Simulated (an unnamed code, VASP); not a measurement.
**One calculation of ReS, two programs**

The input INCAR:

```
SYSTEM = ReS
ALGO     = Normal         ! electronic algorithm
EDIFF    = 1E-6           ! SCF threshold, eV
ENCUT    = 520            ! plane-wave cutoff, eV
GGA      = PS             ! functional
ISIF     = 2              ! what is computed and relaxed
ISMEAR   = 0              ! smearing method
ISPIN    = 2              ! spin polarisation
LASPH    = .True.         ! aspherical terms in the spheres
LCHARG   = .True.         ! write CHGCAR
LELF     = .True.         ! ELF
LMAXMIX  = 4              ! l up to which the mixer works
LORBIT   = 11             ! projections on sites
LREAL    = .False.        ! projectors in reciprocal space
LVHAR    = .True.       
LWAVE    = .False.        ! write WAVECAR
MAGMOM   = 0.05 0         ! initial moments
NBANDS   = 18             ! bands
NELM     = 150            ! most SCF steps
PREC     = Accurate       ! precision mode
SIGMA    = 0.05           ! smearing width, eV
```

The input KPOINTS:

```
k-points
0
Gamma
  12 12 12
  0 0 0
```

The input POSCAR:

```
ReS
1.0
    0.0000000000      2.6183291373      2.6183291373
    2.6183291373      0.0000000000      2.6183291373
    2.6183291373      2.6183291373      0.0000000000
Re S
1 1
Direct
    0.0000000000      0.0000000000      0.0000000000
    0.2500000000      0.2500000000      0.2500000000
```

Input for the unnamed code:

```yaml
crystal:
  lattice:
    - [0.0, 2.6183291373, 2.6183291373]
    - [2.6183291373, 0.0, 2.6183291373]
    - [2.6183291373, 2.6183291373, 0.0]
  atoms:
    - { symbol: Re, position: [0.0, 0.0, 0.0], spin: 0.05 }
    - { symbol: S, position: [0.25, 0.25, 0.25] }
basis:
  ecutwfc: 420
  ecutrho_ratio: 4
kpoints:
  mp_grid: { grid: [12, 12, 12] }
hamiltonian:
  xc: pbesol
scf:
  occupations: { method: gaussian, width: 0.05 }
  lower_state_search: "off"
output:
  forces: true
  stress: true
  eigenvalues: true
  populations: true
magnetization:
  spin_polarized: true
checkpoint:
  read: start.run
  write: ck
  compress: false
  write_wavefunctions: false
  write_every: 100000
```

Alike in both runs: task single point; functional PBEsol; k mesh 12 × 12 × 12; occupations gaussian, width 0.05 eV; collinear spin.

```csv
,VASP,unnamed code
version,VASP 6.6.1,unnamed code
potentials or method,"VASP PAW PBE potentials, release 64 (Re, S)","scalar-relativistic, plane waves, PAW"
plane-wave cutoff (eV),520,420
valence electrons in the cell,13,21
```

```tsv
	VASP	unnamed code	unnamed code less VASP
gap on the k mesh at the Fermi level (eV)	none	none	-
pressure (GPa)	-3.9	-5.5	-1.63
net moment per atom (μB)	0.00	0.00	-0.005
```

VASP's potentials were made for PBE, not for PBEsol. A gap of «none» marks a metal or a gap that the smearing closes. The functional is the same, so the differences come from potentials, cutoffs and numerics. VASP's potentials hold 13 valence electrons a cell and the unnamed code's 21, so a difference there can come from the potentials and not from the codes. The unnamed code's warnings: seeded moment not kept.

Neither program's run includes spin-orbit coupling.

Time and hardware:

- unnamed code: 4 s of wall time on 2 threads of an Arm Neoverse V2, started by `dft run input.yaml --threads 2 --pin off --max-ram 2662MiB --backend cpu --events-out ev --progress --plain --runs-dir out`.

Each time is that of a single run on a shared host, so it is rough. A time includes anything else that the run computed. The unnamed code was a development build.
